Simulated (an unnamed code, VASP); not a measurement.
## Y in VASP and in the unnamed code

```xyz
1
Lattice="0.0000 2.4353 2.4353 2.4850 -0.0497 2.4850 2.4850 2.4850 -0.0497" Properties=species:S:1:pos:R:3 pbc="T T T"
Y     0.0000    0.0000    0.0000
```

Change from the starting cell: strain -0.0400 x Voigt [0, 0, 0, 1, 0, 0], atoms carried along.

Alike in both runs: task single point; functional r2SCAN; k mesh 16 × 16 × 16; occupations gaussian, width 0.15 eV; no spin polarisation.

```csv
,VASP,unnamed code
version,VASP 6.6.1,unnamed code
potentials or method,"VASP PAW PBE potentials, release 64 (Y_sv)","scalar-relativistic, plane waves, PAW"
plane-wave cutoff (eV),520,500
valence electrons in the cell,11,11
```

|  | VASP | unnamed code | unnamed code less VASP |
| --- | --- | --- | --- |
| gap on the k mesh at the Fermi level (eV) | none | none | - |
| pressure (GPa) | 3.5 | 3.4 | -0.08 |
| traceless stress, the component that is largest in VASP (GPa) | 1.32 | 1.33 | +0.001 |

VASP's potentials were made for PBE, not for r2SCAN. A gap of «none» marks a metal or a gap that the smearing closes.

Cost of the runs:

|  | VASP | unnamed code |
| --- | --- | --- |
| wall time | not given | 25 s |
| run on | 1 core | 1 thread |
| processor | AMD EPYC 9R45 (Zen 5) | Arm Neoverse V1 |
| launch command | `mpirun -np 1 vasp_std > vasp.out` | `dft run input.yaml --threads 1 --pin off --max-ram 2560MiB --backend cpu --events-out ev --progress --plain --runs-dir out` |

Each run was timed once on a host shared with other jobs, which can slow it. A time includes anything else that the run computed. The unnamed code was a development build.
